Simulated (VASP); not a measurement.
Crystal: Co.

```
Co
1.0
     2.39957    0.00000    0.00000
    -1.19978    2.07809    0.00000
     0.00000    0.00000    3.86569
Co
2
Direct
  0.33333 0.66667 0.25000
  0.66667 0.33333 0.75000
```

Base run:

| Item | Value |
| --- | --- |
| Program | VASP 6.6.1 |
| Functional | LDA |
| Potentials or basis | VASP PAW LDA potentials, release 64 (Co) |
| Cutoff | 600 eV |
| k mesh | 15 × 15 × 8 |
| Occupations | fermi-dirac, width 0.1 eV |
| Spin | no spin polarisation |

Its results: band gap on the k mesh zero (bands 9 and 10 overlap by 1.74 eV); pressure -1.0 GPa.

The run is repeated on the same cell with these changes: occupations from fermi-dirac, width 0.1 eV to methfessel-paxton, width 1 eV. What comes out?

Band gap on the k mesh zero (bands 9 and 10 overlap by 1.74 eV); pressure -0.3 GPa.

Caveats: the run has no spin polarisation; so wide a smearing shifts energies and pressures (at least some runs).

Of two timed runs behind this (LDA single point; inputs of 2 atoms), the shorter needed 25 s of wall time and the longer 71 s, on one MPI rank of Intel Xeon 8481C. Launch command: `mpirun -np 1 vasp_std > vasp.out`. The hosts were shared with other jobs.
